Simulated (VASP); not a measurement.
Crystal: SnO.

```
CELL_PARAMETERS angstrom
3.79860 0.00000 0.00000
0.00000 3.79860 0.00000
0.00000 0.00000 4.84080
ATOMIC_POSITIONS crystal
Sn 0.50000 0.00000 0.23690
Sn 0.00000 0.50000 0.76310
O 0.00000 0.00000 0.00000
O 0.50000 0.50000 0.00000
```

Base run:

| Item | Value |
| --- | --- |
| Program | VASP 6.6.1 |
| Functional | r2SCAN |
| Potentials or basis | VASP PAW PBE potentials, release 64 (Sn_d, O) |
| Cutoff | 580 eV |
| k mesh | 9 × 9 × 7 |
| Occupations | fermi-dirac, width 0.05 eV |
| Spin | no spin polarisation |

Its results: band gap on the k mesh 0.32 eV (least direct gap 2.34 eV); pressure 1.2 GPa; largest force 0.142 eV/Å.

**Question.** The run is repeated on the same cell with these changes: functional from r2SCAN to PBEsol; cutoff from 580 eV to 520 eV; k mesh from 9 × 9 × 7 to 10 × 10 × 8. What comes out?

**Answer.** Band gap on the k mesh 0.04 eV (least direct gap 1.92 eV); pressure 0.8 GPa; largest force 0.297 eV/Å.

Several settings changed at once.

Caveats: semilocal functionals underestimate gaps, and a narrow one can read as zero; the PAW data sets were made with another functional, which shifts forces and pressure a little; spin-orbit coupling is left out, which moves the levels of the heavy elements; the smearing spreads over this small gap (at least some runs).

A k mesh can miss the band edges.

Of two timed runs behind this (inputs of 4 atoms), the shorter took 4.1 min of wall time and the longer 9.1 min, on one MPI rank of virtual AMD Turin. Launch command: `mpirun -np 1 vasp_std > vasp.out`. The hosts were shared with other jobs.
